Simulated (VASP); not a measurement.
# B (Fd-3m) in VASP: a series of runs

The runs below take B through single point, with PBE.

All numbers are computed with VASP 6.6.1; they aren't measurements. Logs are shortened: lines on timing, memory, paths and dates and some standing lists are left out, and cuts for length are marked.

## Step 1: The cell of the first run

Symmetry: Fd-3m, No. 227, cubic system. The conventional cell has a = 4.051 Å, b = 4.051 Å, c = 4.051 Å, α = 90.00°, β = 90.00°, γ = 90.00°. B (site symmetry -43m) has 4 B at 1.75 Å within 2.3 Å.

This isn't the form of B at room conditions, which is rhombohedral.

## Step 2: Single point, PBE (8.31 Å³/atom)

INCAR reads:

```
SYSTEM = B
PREC = Accurate ; ENCUT = 500
EDIFF = 1E-6 ; ISMEAR = -1
SIGMA = 0.05 ; LREAL = .False.
LASPH = .True. ; NELM = 120
ALGO = Normal ; ISIF = 2
LWAVE = .False. ; LCHARG = .False.
GGA = PE ; NBANDS = 10
GGA_COMPAT = .False.
```

KPOINTS reads:

```
Automatic mesh
0
Gamma
  18 18 18
  0 0 0
```

POSCAR reads:

```
B
1.0
    0.0000000000      2.0255472738      2.0255472738
    2.0255472738      0.0000000000      2.0255472738
    2.0255472738      2.0255472738      0.0000000000
B
2
Direct
   -0.1250000000     -0.1250000000     -0.1250000000
    0.1250000000      0.1250000000      0.1250000000
```

Potentials or basis: VASP PAW PBE potentials, release 64 (B).

The run is started by

```sh
> cat potpaw_PBE.64/B/POTCAR > POTCAR
> mpirun -np 1 vasp_std > vasp.out
```

OUTCAR:

```text
SYSTEM = B
   PREC = Accurate
   ENCUT = 500
   EDIFF = 1E-6
   ISMEAR = -1
   LREAL = .False.
   LASPH = .True.
   NELM = 120
   ISIF = 2
   GGA = PE

 ion  position               nearest neighbor table
   1  0.875  0.875  0.875-   2 1.75   2 1.75   2 1.75   2 1.75
   2  0.125  0.125  0.125-   1 1.75   1 1.75   1 1.75   1 1.75

  LATTYP: Found a face centered cubic cell.
 ALAT       =     4.0510945476

  Lattice vectors:

 A1 = (   0.0000000000,   2.0255472738,   2.0255472738)
 A2 = (   2.0255472738,   0.0000000000,   2.0255472738)
 A3 = (   2.0255472738,   2.0255472738,   0.0000000000)

Analysis of symmetry for initial positions (statically):
=====================================================================
 Subroutine PRICEL returns:
 Original cell was already a primitive cell.

 Routine SETGRP: Setting up the symmetry group for a
 face centered cubic supercell.

 Subroutine GETGRP returns: Found 48 space group operations
 (whereof 12 operations were pure point group operations)
 out of a pool of 48 trial point group operations.

The static configuration has the point symmetry D_3d.
 The point group associated with its full space group is O_h .

Analysis of symmetry for dynamics (positions and initial velocities):
=====================================================================
 Subroutine PRICEL returns:
 Original cell was already a primitive cell.

 Routine SETGRP: Setting up the symmetry group for a
 face centered cubic supercell.

 Subroutine GETGRP returns: Found 48 space group operations
 (whereof 12 operations were pure point group operations)
 out of a pool of 48 trial point group operations.

The dynamic configuration has the point symmetry D_3d.
 The point group associated with its full space group is O_h .

 Subroutine INISYM returns: Found 48 space group operations
 (whereof 12 operations are pure point group operations),
 and found     1 'primitive' translations

----------------------------------------------------------------------------------------

                                     Primitive cell

  volume of cell :      16.6210

  direct lattice vectors                    reciprocal lattice vectors
     0.000000000  2.025547274  2.025547274    -0.246846868  0.246846868  0.246846868
     2.025547274  0.000000000  2.025547274     0.246846868 -0.246846868  0.246846868
     2.025547274  2.025547274  0.000000000     0.246846868  0.246846868 -0.246846868

  length of vectors
     2.864556426  2.864556426  2.864556426     0.427551317  0.427551317  0.427551317

  position of ions in fractional coordinates (direct lattice)
     0.875000000  0.875000000  0.875000000
     0.125000000  0.125000000  0.125000000

  ion indices of the primitive-cell ions
   primitive index   ion index
                 1           1
                 2           2

----------------------------------------------------------------------------------------

 KPOINTS: Automatic mesh

Automatic generation of k-mesh.
 Grid dimensions read from file:
 generate k-points for:   18   18   18

 Generating k-lattice:

  Cartesian coordinates                     Fractional coordinates (reciprocal lattice)
    -0.013713715  0.013713715  0.013713715     0.055555556  0.000000000  0.000000000
     0.013713715 -0.013713715  0.013713715     0.000000000  0.055555556  0.000000000
     0.013713715  0.013713715 -0.013713715     0.000000000  0.000000000  0.055555556

  Length of vectors
     0.023752851  0.023752851  0.023752851

  Shift w.r.t. Gamma in fractional coordinates (k-lattice)
     0.000000000  0.000000000  0.000000000

 Subroutine IBZKPT returns following result:
 ===========================================

 Found    195 irreducible k-points:

 Following reciprocal coordinates:
            Coordinates               Weight
  0.000000  0.000000  0.000000      1.000000
  0.055556  0.000000  0.000000      8.000000
  0.111111  0.000000  0.000000      8.000000
  0.166667  0.000000  0.000000      8.000000
  0.222222  0.000000  0.000000      8.000000
  0.277778  0.000000  0.000000      8.000000
[... 16 lines left out ...]
 -0.277778  0.055556  0.000000     24.000000
 -0.222222  0.055556  0.000000     24.000000
 [... further k-points ...]
   k-points           NKPTS =    195   k-points in BZ     NKDIM =    195   number of bands    NBANDS=     10
   number of dos      NEDOS =    301   number of ions     NIONS =      2
   total plane-waves  NPLWV =  13824
   dimension x,y,z NGX =    24 NGY =   24 NGZ =   24
   dimension x,y,z NGXF=    48 NGYF=   48 NGZF=   48
   ions per type =               2
   NGX,Y,Z   is equivalent  to a cutoff of  13.93, 13.93, 13.93 a.u.
   NGXF,Y,Z  is equivalent  to a cutoff of  27.86, 27.86, 27.86 a.u.
 SYSTEM =  B
   PREC   = accura    normal or accurate (medium, high low for compatibility)
   ISTART =      0    job   : 0-new  1-cont  2-samecut
   ICHARG =      2    charge: 1-file 2-atom 10-const
   ISPIN  =      1    spin polarized calculation?
   LNONCOLLINEAR =      F non collinear calculations
   LSORBIT =      F    spin-orbit coupling
   LASPH  =      T    aspherical Exc in radial PAW
   ENCUT  =  500.0 eV  36.75 Ry    6.06 a.u.   5.22  5.22  5.22*2*pi/ulx,y,z
   NELM   =    120;   NELMIN=  2; NELMDL= -5     # of ELM steps
   EDIFF  = 0.1E-05   stopping-criterion for ELM
   LREAL  =      F    real-space projection
   EDIFFG = 0.1E-04   stopping-criterion for IOM
   NSW    =      0    number of steps for IOM
   IBRION =     -1    ionic relax: 0-MD 1-quasi-New 2-CG
   NFREE  =      0    steps in history (QN), initial steepest desc. (CG)
   ISIF   =      2    stress and relaxation
   ISYM   =      2    0-nonsym 1-usesym 2-fastsym
   POTIM  = 0.5000    time-step for ionic-motion
   TEBEG  =    0.0;   TEEND  =   0.0 temperature during run
   PSTRESS=    0.0 pullay stress
   NELECT =       6.0000    total number of electrons
   NUPDOWN=      -1.0000    fix difference up-down
   EMIN   =  10.00;   EMAX   =-10.00  energy-range for DOS
   EFERMI =   0.00;   METHOD = LEGACY
   ISMEAR =    -1;   SIGMA  =   0.05  broadening in eV -4-tet -1-fermi 0-gaus
   EFERMI_NEDOS =   21; number of points for ismear=-14 and -15
   IALGO  =     38    algorithm
   IMIX   =      4    mixing-type and parameters
     AMIX     =   0.40;   BMIX     =  1.00
     AMIX_MAG =   1.60;   BMIX_MAG =  1.00
  volume/ion in A,a.u.               =       8.31        56.08
  Fermi-wavevector in a.u.,A,eV,Ry     =   1.165663  2.202783 18.487179  1.358769
  Thomas-Fermi vector in A             =   2.302186
   LORBIT       =      0    0 simple, 1 ext, 2 COOP (PROOUT), +10 PAW based schemes
   GGA     = PE    functional components
   LHFCALC =     F    Hartree Fock is set to
   AEXX    =    0.0000 exact exchange contribution
   IVDW    =     0    specifies the selected vdW correction
   LEPSILON=     F    determine dielectric tensor
   LRPA    =     F    only Hartree local field effects (RPA)
 non-spin polarized calculation
  energy-cutoff  :      500.00
  volume of cell :       16.62
 maximum number of plane-waves:       444
 NGX is ok and might be reduce to    24

 number of electron       6.0000000 magnetization

 Free energy of the ion-electron system (eV)
  ---------------------------------------------------
  ext. energy  EPLUGINS =         0.00000000
  ---------------------------------------------------
  free energy    TOTEN  =       -11.51805321 eV

  energy without entropy =      -11.50983833  energy(sigma->0) =      -11.51394577

 E-fermi :   3.7600     XC(G=0): -11.2005

 val. band max:        3.7580048784   @ k =   0.2778   0.2778   0.0000
 cond. band min:       3.7606275533   @ k =  -0.3889   0.2778   0.0556
 fundamental gap:      0.0026226749
 Fermi energy:         3.7599545768

 k-point     1 :       0.0000    0.0000    0.0000
  band No.  band energies     occupation
      1      -9.1227      2.00000
      2       7.7896      0.00000
      3       7.7896      0.00000
      4       7.7896      0.00000
      5      11.9351      0.00000
      6      11.9351      0.00000
      7      11.9351      0.00000
      8      20.2880      0.00000
      9      22.5366      0.00000
     10      26.7328      0.00000

 k-point     2 :       0.0556    0.0000    0.0000
  band No.  band energies     occupation
      1      -9.0558      2.00000
      2       7.2850      0.00000
      3       7.6548      0.00000
      4       7.6548      0.00000
      5      12.1117      0.00000
      6      12.1117      0.00000
      7      12.2845      0.00000
      8      20.2748      0.00000
      9      22.6593      0.00000
     10      25.6611      0.00000

 k-point     3 :       0.1111    0.0000    0.0000
  band No.  band energies     occupation
      1      -8.8552      2.00000
      2       6.1187      0.00000
      3       7.3198      0.00000
      4       7.3198      0.00000
      5      12.5542      0.00000
      6      12.5542      0.00000
      7      12.9993      0.00000
      8      20.2350      0.00000
      9      22.9779      0.00000
     10      24.5567      0.00000

 k-point     4 :       0.1667    0.0000    0.0000
  band No.  band energies     occupation
      1      -8.5217      2.00000
      2       4.6913      0.00000
      3       6.9058      0.00000
      4       6.9058      0.00000
      5      13.0907      0.00000
      6      13.0907      0.00000
      7      13.7220      0.00000
      8      20.1666      0.00000
      9      23.3653      0.00000
     10      23.8213      0.00000
[... 222 lines left out ...]
 k-point    22 :      -0.3333    0.0556    0.0000
  band No.  band energies     occupation
      1      -6.4163      2.00000
      2      -0.2214      2.00000
      3       5.2334      0.00000
      4       5.9149      0.00000
      5      13.9481      0.00000
      6      14.2525      0.00000
      7      15.4486      0.00000
      8      19.7008      0.00000
      9      23.9003      0.00000
     10      24.2013      0.00000

 k-point    23 :      -0.2778    0.0556    0.0000
  band No.  band energies     occupation
      1      -7.1768      2.00000
      2       1.2144      2.00000
      3       5.4240      0.00000
      4       6.2638      0.00000
      5      13.7479      0.00000
      6      14.2956      0.00000
      7      15.1036      0.00000
      8      19.6919      0.00000
      9      23.0359      0.00000
     10      24.0045      0.00000

 k-point    24 :      -0.2222    0.0556    0.0000
  band No.  band energies     occupation
      1      -7.8136      2.00000
      2       2.7050      2.00000
      3       5.7063      0.00000
      4       6.6621      0.00000
      5      13.4073      0.00000
      6      14.1428      0.00000
      7      14.6548      0.00000
      8      19.7404      0.00000
      9      22.6467      0.00000
     10      23.8302      0.00000

 [... further k-points ...]

------------------------ aborting loop because EDIFF is reached ----------------------------------------

  FORCE on cell =-STRESS in cart. coord.  units (eV):
  Direction    XX          YY          ZZ          XY          YZ          ZX
  --------------------------------------------------------------------------------------
  -------------------------------------------------------------------------------------
  Total        0.0020547      0.0020547      0.0020547      0.0000000      0.0000000      0.0000000
  in kB        0.1980653      0.1980653      0.1980653      0.0000000      0.0000000      0.0000000
  external PRESSURE =       0.1980653 kB  Pullay stress =       0.0000000 kB

 VOLUME and BASIS-vectors are now :
 -----------------------------------------------------------------------------
  energy-cutoff  :      500.00
  volume of cell :       16.62
      direct lattice vectors                 reciprocal lattice vectors
     0.000000000  2.025547274  2.025547274    -0.246846868  0.246846868  0.246846868
     2.025547274  0.000000000  2.025547274     0.246846868 -0.246846868  0.246846868
     2.025547274  2.025547274  0.000000000     0.246846868  0.246846868 -0.246846868

 POSITION                                       TOTAL-FORCE (eV/Angst)
 -----------------------------------------------------------------------------------
      3.54471      3.54471      3.54471         0.000000      0.000000      0.000000
      0.50639      0.50639      0.50639        -0.000000     -0.000000     -0.000000
 -----------------------------------------------------------------------------------
    total drift:                                0.000000      0.000000      0.000000

  FREE ENERGIE OF THE ION-ELECTRON SYSTEM (eV)
  ---------------------------------------------------
  free  energy   TOTEN  =       -11.5180532079 eV

  energy  without entropy=      -11.5098383290  energy(sigma->0) =      -11.51394577
```

Run time: 15 s. Hardware: 1 thread of Intel Xeon 8481C, shared host; peak memory 0.15 GiB.

Results:

| Property | Result |
| --- | --- |
| Free energy | -11.5181 eV |
| Pressure | 0.0 GPa |
| Band gap on the k mesh | zero (bands 3 and 4 overlap by 7.11 eV) |

## Step 3: Single point, PBE, collinear spin, zero start

This run uses another cell than the first one, of 6.23 Å³/atom.

INCAR reads:

```
SYSTEM = B
PREC = Accurate ; ENCUT = 500
EDIFF = 1E-6 ; ISMEAR = -1
SIGMA = 0.05 ; LREAL = .FALSE.
LASPH = .TRUE. ; NELM = 200
ALGO = Normal ; ISIF = 2
LWAVE = .FALSE. ; LCHARG = .TRUE.
ISPIN = 2 ; MAGMOM = 0 0
LORBIT = 11 ; GGA = PE
LELF = .TRUE. ; LVHAR = .TRUE.
NBANDS = 14 ; GGA_COMPAT = .FALSE.
```

KPOINTS reads:

```
Automatic mesh
0
G
  18 18 18
  0 0 0
```

POSCAR reads:

```
B
1.0
    0.0000000000      1.8403318314      1.8403318314
    1.8403318314      0.0000000000      1.8403318314
    1.8403318314      1.8403318314      0.0000000000
B
2
Direct
   -0.1250000000     -0.1250000000     -0.1250000000
    0.1250000000      0.1250000000      0.1250000000
```

Potentials or basis: VASP PAW PBE potentials, release 64 (B).

The run is started by

```sh
> cat potpaw_PBE.64/B/POTCAR > POTCAR
> mpirun -np 1 vasp_std > vasp.out
```

OUTCAR:

```text
SYSTEM = B
   PREC = Accurate
   ENCUT = 500
   EDIFF = 1E-6
   ISMEAR = -1
   LREAL = .FALSE.
   LASPH = .TRUE.
   NELM = 200
   ISIF = 2
   ISPIN = 2
   LORBIT = 11
   GGA = PE

 ion  position               nearest neighbor table
   1  0.875  0.875  0.875-   2 1.59   2 1.59   2 1.59   2 1.59
   2  0.125  0.125  0.125-   1 1.59   1 1.59   1 1.59   1 1.59

  LATTYP: Found a face centered cubic cell.
 ALAT       =     3.6806636628

  Lattice vectors:

 A1 = (   0.0000000000,   1.8403318314,   1.8403318314)
 A2 = (   1.8403318314,   0.0000000000,   1.8403318314)
 A3 = (   1.8403318314,   1.8403318314,   0.0000000000)
[... 1033 lines left out ...]

 VOLUME and BASIS-vectors are now :
 -----------------------------------------------------------------------------
  energy-cutoff  :      500.00
  volume of cell :       12.47
      direct lattice vectors                 reciprocal lattice vectors
     0.000000000  1.840331831  1.840331831    -0.271690133  0.271690133  0.271690133
     1.840331831  0.000000000  1.840331831     0.271690133 -0.271690133  0.271690133
     1.840331831  1.840331831  0.000000000     0.271690133  0.271690133 -0.271690133

 POSITION                                       TOTAL-FORCE (eV/Angst)
 -----------------------------------------------------------------------------------
      3.22058      3.22058      3.22058         0.000000     -0.000000      0.000000
      0.46008      0.46008      0.46008        -0.000000      0.000000     -0.000000
 -----------------------------------------------------------------------------------
    total drift:                                0.000000      0.000000     -0.000000

  FREE ENERGIE OF THE ION-ELECTRON SYSTEM (eV)
  ---------------------------------------------------
  free  energy   TOTEN  =       -10.6336789811 eV

  energy  without entropy=      -10.6277427143  energy(sigma->0) =      -10.63071085

 total charge

# of ion       s       p       d       tot
------------------------------------------
    1        0.843   1.392   0.000   2.235
    2        0.843   1.392   0.000   2.235
--------------------------------------------------
tot          1.686   2.784   0.000   4.469

 magnetization (x)

# of ion       s       p       d       tot
------------------------------------------
    1       -0.000  -0.000   0.000  -0.000
    2       -0.000  -0.000   0.000  -0.000
--------------------------------------------------
tot         -0.000  -0.000   0.000  -0.000
```

OSZICAR:

```text
N       E                     dE             d eps       ncg     rms          rms(c)
DAV:   1     0.407882381779E+01    0.40788E+01   -0.28201E+03 11136   0.375E+02
DAV:   2    -0.108832398530E+02   -0.14962E+02   -0.14315E+02 14074   0.873E+01
DAV:   3    -0.110560045682E+02   -0.17276E+00   -0.17245E+00 12846   0.694E+00
DAV:   4    -0.110560490789E+02   -0.44511E-04   -0.44511E-04 12804   0.136E-01
DAV:   5    -0.110560490874E+02   -0.85713E-08   -0.90870E-08 13060   0.187E-03    0.412E+00
DAV:   6    -0.107497719743E+02    0.30628E+00   -0.10822E-01 11880   0.172E+00    0.247E+00
DAV:   7    -0.106330551628E+02    0.11672E+00   -0.14154E-01 12906   0.194E+00    0.405E-01
DAV:   8    -0.106336768024E+02   -0.62164E-03   -0.30224E-03 12234   0.350E-01    0.413E-02
DAV:   9    -0.106336742915E+02    0.25108E-05   -0.51081E-05 12756   0.374E-02    0.152E-02
DAV:  10    -0.106336787594E+02   -0.44678E-05   -0.23243E-06 13038   0.952E-03    0.217E-03
DAV:  11    -0.106336789811E+02   -0.22173E-06   -0.17035E-07  6774   0.249E-03
   1 F= -.10633679E+02 E0= -.10630711E+02  d E =-.593627E-02  mag=     0.0000
```

It took 35 s on 1 thread of Intel Xeon (Emerald Rapids), shared host; peak memory 0.16 GiB.

What came out:

- Free energy: -10.6337 eV
- Pressure: 84.3 GPa
- Band gap on the k mesh: zero (filled and empty bands overlap)
- Net moment: 0.00 μB per cell
- Valence electrons inside the program's atomic spheres: B 2.23

Caveat: the cell stands under pressure.

## Step 4: Single point, PBE (3.32 Å³/atom)

This run uses another cell than the first one, of 3.32 Å³/atom.

INCAR reads:

```
SYSTEM = B
PREC = Accurate
ENCUT = 500
EDIFF = 1E-6
ISMEAR = -1
SIGMA = 0.05
LREAL = .FALSE.
LASPH = .TRUE.
NELM = 120
ALGO = Normal
ISIF = 2
LWAVE = .FALSE.
LCHARG = .FALSE.
GGA = PE
NBANDS = 10
GGA_COMPAT = .FALSE.
```

KPOINTS is that of step 3.

POSCAR reads:

```
B
1.0
    0.0000000000      1.4924359917      1.4924359917
    1.4924359917      0.0000000000      1.4924359917
    1.4924359917      1.4924359917      0.0000000000
B
2
Direct
   -0.1250000000     -0.1250000000     -0.1250000000
    0.1250000000      0.1250000000      0.1250000000
```

The run is started by

```sh
> cat potpaw_PBE.64/B/POTCAR > POTCAR
> mpirun -np 1 vasp_std > vasp.out
```

Run time: 5.9 s. Hardware: 1 thread of Intel Xeon 8481C, shared host; peak memory 0.12 GiB.

The run converged, but its numbers aren't listed here, since they failed a check.

Caveat: the cell stands under pressure.

The gap in the log of VASP goes by the Fermi energy; the results here count the filled bands.